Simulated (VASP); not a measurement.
ZrTeSe: single point with LDA

The system is ZrTeSe, a slab with vacuum.

```
CELL_PARAMETERS angstrom
3.76270 0.00000 0.00000
-1.88135 3.25859 0.00000
0.00000 0.00000 31.08631
ATOMIC_POSITIONS crystal
Zr 0.00000 0.00000 0.29386
Se 0.33333 0.66667 0.34175
Te 0.66667 0.33333 0.23294
```

| Item | Value |
| --- | --- |
| Program | VASP 6.6.1 |
| Task | single point |
| Functional | LDA |
| Potentials or basis | VASP PAW LDA potentials, release 64 (Zr_sv, Se, Te) |
| Cutoff | 520 eV |
| k mesh | 12 × 12 × 1 |
| Occupations | fermi-dirac, width 0.02 eV |
| Spin | no spin polarisation |

```yaml
Largest_force: 0.044 eV/Å
Band_gap_on_the_k_mesh: zero (band 12 reaches -2.29 eV, above the bottom of band 13 at -2.85 eV)
Work_function_of_the_upper_face: 5.15 eV
Work_function_of_the_lower_face: 5.11 eV
```

Forces in eV/Å, atoms in the order of the input:
```
Zr   0.000  0.000  0.005
Se   0.000  0.000  0.039
Te   0.000  0.000 -0.044
```

Levels at points of the mesh, in eV from the Fermi level:
| k point | band 10 | band 11 | band 12 | band 13 | band 14 | band 15 |
| --- | --- | --- | --- | --- | --- | --- |
| (0.00, 0.00, 0.00) | -1.77 | 0.50 | 0.50 | 0.76 | 0.76 | 1.13 |
| (0.50, 0.00, 0.00) | -2.76 | -1.86 | -0.86 | -0.06 | 2.37 | 2.72 |

It took 2.2 min on 1 thread of Intel(R) Xeon(R) 6975P-C (Granite Rapids), on a shared host, peak memory 0.45 GiB.

Caveat: spin-orbit coupling is left out, which moves the levels of the heavy elements.
